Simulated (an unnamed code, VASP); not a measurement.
# Ni in VASP and in the unnamed code

INCAR

```
PREC = Accurate
ENCUT = 520
EDIFF = 1E-7
ISMEAR = -1
SIGMA = 0.05
LREAL = False
LASPH = True
NELM = 150
ALGO = Normal
ISIF = 2
LWAVE = False
LCHARG = False
ISPIN = 2
MAGMOM = 0.668 0.717 0.717
LORBIT = 11
LMAXMIX = 4
GGA = RE
NBANDS = 26
```

The input KPOINTS:

```
regular mesh
0
Gamma
  12 12 17
```

The input POSCAR:

```
Ni
1.0
    4.0187318727      0.0000000000      0.0000000000
   -2.0093659364      3.4803238928      0.0000000000
    0.0000000000      0.0000000000      2.4363582151
Ni
3
Direct
    0.0000000000      0.0000000000      0.0000000000
    0.3333333333      0.6666666667      0.5000000000
    0.6666666667      0.3333333333      0.5000000000
```

Input for the unnamed code:

```yaml
crystal:
  lattice:
    - [4.0187318727, 0.0, 0.0]
    - [-2.0093659364, 3.4803238928, 0.0]
    - [0.0, 0.0, 2.4363582151]
  atoms:
    - { symbol: Ni, position: [0.0, 0.0, 0.0], spin: 0.668 }
    - { symbol: Ni, position: [0.3333333333, 0.6666666667, 0.5], spin: 0.717 }
    - { symbol: Ni, position: [0.6666666667, 0.3333333333, 0.5], spin: 0.717 }
hamiltonian:
  xc: revpbe
  pseudopotentials:
    kind: paw
    paw:
      Ni: "pseudopotentials/Ni.paw"
basis:
  ecutwfc: 420
  fft_grid_basis: typed
kpoints:
  mp_grid: { grid: [12, 12, 17], shift: [0, 0, 0] }
magnetization:
  spin_polarized: true
scf:
  occupations: { method: fermi_dirac, width: 0.05 }
output:
  write_density: true
  write_potential: true
  elf: true
  volumetric_format: npy
```

Alike in both runs: task single point; functional revPBE; k mesh 12 × 12 × 17; occupations fermi-dirac, width 0.05 eV; collinear spin.

|  | VASP | unnamed code |
| --- | --- | --- |
| version | VASP 6.6.1 | unnamed code |
| potentials or method | VASP PAW PBE potentials, release 64 (Ni) | plane waves (420 eV) with PAW, scalar-relativistic |
| plane-wave cutoff (eV) | 520 | 420 |
| valence electrons in the cell | 30 | 54 |

|  | VASP | unnamed code | unnamed code less VASP |
| --- | --- | --- | --- |
| net moment per atom (μB) | 0.64 | 0.65 | +0.014 |
| size of the moment on the site where the two differ most (μB) | 0.67 | 0.71 | +0.045 |

VASP's potentials were made for PBE, not for revPBE. Site moments also hang on the region over which each program counts them. The functional is the same, so the differences come from potentials, cutoffs and numerics. VASP's potentials hold 30 valence electrons a cell and the unnamed code's 54, so a difference there can come from the potentials and not from the codes.

How long it took:

- unnamed code: 18 s of wall time on 2 threads of an Arm Neoverse V2.

Each time is that of a single run on a shared host, so it is rough. A run may also have computed things that aren't shown. The unnamed code was a development build. These times show the scale of the cost.
